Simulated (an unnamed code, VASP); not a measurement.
## InSe in VASP and in the unnamed code

INCAR

```
ALGO = Normal
EDIFF = 1E-7
ENCUT = 520
GGA = PE
ISIF = 2
ISMEAR = -1
LASPH = T
LCHARG = F
LREAL = F
LWAVE = F
NBANDS = 27
NELM = 60
PREC = Accurate
SIGMA = 0.02
```

Contents of KPOINTS:

```
k-points
0
Gamma
  6 6 6
```

Contents of POSCAR:

```
InSe
1.0
    5.7156900280     -2.0549041827      0.0681376885
    5.7156900280      2.0549041827      0.0681376885
   -1.6365269639      0.0000000000      4.3858890897
In Se
2 2
Direct
    0.1127749645      0.1127749645      0.9565948849
    0.8872250355      0.8872250355      0.0434051151
    0.3420146324      0.3420146324      0.3560693604
    0.6579853676      0.6579853676      0.6439306396
```

Input for the unnamed code:

```yaml
crystal:
  lattice:
    - [5.715690028, -2.0549041827, 0.0681376885]
    - [5.715690028, 2.0549041827, 0.0681376885]
    - [-1.6365269639, 0.0, 4.3858890897]
  atoms:
    - { symbol: In, position: [0.1127749645, 0.1127749645, 0.9565948849] }
    - { symbol: In, position: [0.8872250355, 0.8872250355, 0.0434051151] }
    - { symbol: Se, position: [0.3420146324, 0.3420146324, 0.3560693604] }
    - { symbol: Se, position: [0.6579853676, 0.6579853676, 0.6439306396] }
kpoints:
  mp_grid: { grid: [6, 6, 6] }
  band_path:
    path:
      - [0.0, 0.0, 0.0]
      - [-0.2847313091, 0.2847313091, 0.0]
      - [-0.7152686909, -0.2847313091, 0.0]
      - [-0.5, -0.5, 0.0]
      - [-0.5, -0.5, 0.5]
      - [-0.7454766078, -0.2545233922, 0.5]
      - [-0.2545233922, 0.2545233922, 0.5]
      - [0.0, 0.0, 0.5]
      - [-0.5, 0.0, 0.5]
      - [0.315104, 0.315104, -0.309896]
    npoints: 1
hamiltonian:
  xc: pbe
scf:
  occupations: { method: fermi_dirac, width: 0.02 }
  n_extra_bands: 5
output:
  forces: true
  stress: true
  eigenvalues: true
  write_density: true
  write_potential: true
  elf: true
  volumetric_format: npy
```

Change from the starting cell: uniaxial_x strain -2.8%.

Alike in both runs: task single point; functional PBE; k mesh 6 × 6 × 6; occupations fermi-dirac, width 0.02 eV; no spin polarisation.

|  | VASP | unnamed code |
| --- | --- | --- |
| version | VASP 6.6.1 | unnamed code |
| potentials or method | VASP PAW PBE potentials, release 64 (In_d, Se) | plane waves, PAW |
| plane-wave cutoff (eV) | 520 | 420 |
| valence electrons in the cell | 38 | 58 |

The unnamed code gave:

```
gap on the k mesh at the Fermi level (eV)                     : 0.85
pressure (GPa)                                                : 4.3
traceless stress, the component that is largest in VASP (GPa) : 1.54
rms of the force components (eV/Å)                            : 0.107
```

Task: Which values does VASP return?

Result: gap on the k mesh at the Fermi level (eV): 0.84; pressure (GPa): 4.4; traceless stress, the component that is largest in VASP (GPa): 1.53; rms of the force components (eV/Å): 0.114.

Atom by atom the forces differ by 0.008 eV/Å (rms over components). VASP's potentials hold 38 valence electrons a cell and the unnamed code's 58, so a difference there can come from the potentials and not from the codes.

Time and hardware:

|  | VASP | unnamed code |
| --- | --- | --- |
| wall time | not given | 14 s |
| run on | 1 core | 4 threads |
| processor | Intel Xeon 6975P-C (Granite Rapids) | Intel Xeon at 2.5 GHz (Skylake/Cascade Lake) |
| launch command | `mpirun -np 1 vasp_std > vasp.out` | `dft run input.yaml --threads 4 --pin off --max-ram 4608MiB --backend cpu --events-out ev --progress --plain --runs-dir out` |

Each run was timed once on a shared host, so it is rough. A run may also have computed things that aren't shown. The unnamed code was a development build.
